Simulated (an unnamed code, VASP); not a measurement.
## NaF: VASP beside the unnamed code

```xyz
2
Lattice="0.0000 2.2511 2.2511 2.2511 0.0000 2.2511 2.2511 2.2511 0.0000" Properties=species:S:1:pos:R:3 pbc="T T T"
Na    0.0000    0.0000    0.0000
F     2.2511    2.2511    2.2511
```

Alike in both runs: functional LDA; k mesh 8 × 8 × 8; occupations gaussian, width 0.02 eV; no spin polarisation.

The unnamed code relaxed the structure, and its values are those at the end. VASP's run is a single point on that final structure, the one shown.

|  | VASP | unnamed code |
| --- | --- | --- |
| version | VASP 6.6.1 | unnamed code |
| potentials or method | VASP PAW LDA potentials, release 64 (Na_pv, F), cutoff 600 eV | scalar-relativistic, plane waves, PAW |
| valence electrons in the cell | 14 | 16 |

VASP gave:

| Quantity | Value |
| --- | --- |
| gap on the k mesh at the Fermi level (eV) | 6.44 |
| least direct gap on the mesh (eV) | 6.44 |
| pressure (GPa) | -0.1 |

Task: What did the unnamed code give for the same quantities?

Result: gap on the k mesh at the Fermi level (eV): 6.46; least direct gap on the mesh (eV): 6.46; pressure (GPa): 0.0.

LDA's correlation is that of Perdew and Zunger in VASP and of Perdew and Wang (1992) in the unnamed code. VASP's potentials hold 14 valence electrons a cell and the unnamed code's 16, so a difference there can come from the potentials and not from the codes.

Run times:

|  | VASP | unnamed code |
| --- | --- | --- |
| wall time | not given | 2.5 s |
| run on | 1 core | 4 threads |
| processor | Intel Xeon 6975P-C (Granite Rapids) | Arm Neoverse V1 |
| launch command | `mpirun -np 1 vasp_std > vasp.out` | `dft run input.yaml --threads 4 --pin off --max-ram 12288MiB --backend cpu --events-out ev --progress --plain --runs-dir out` |

Each time is that of a single run on a shared host, so it is rough. The unnamed code's time covers its whole relaxation, of 8 steps. The unnamed code was a development build.
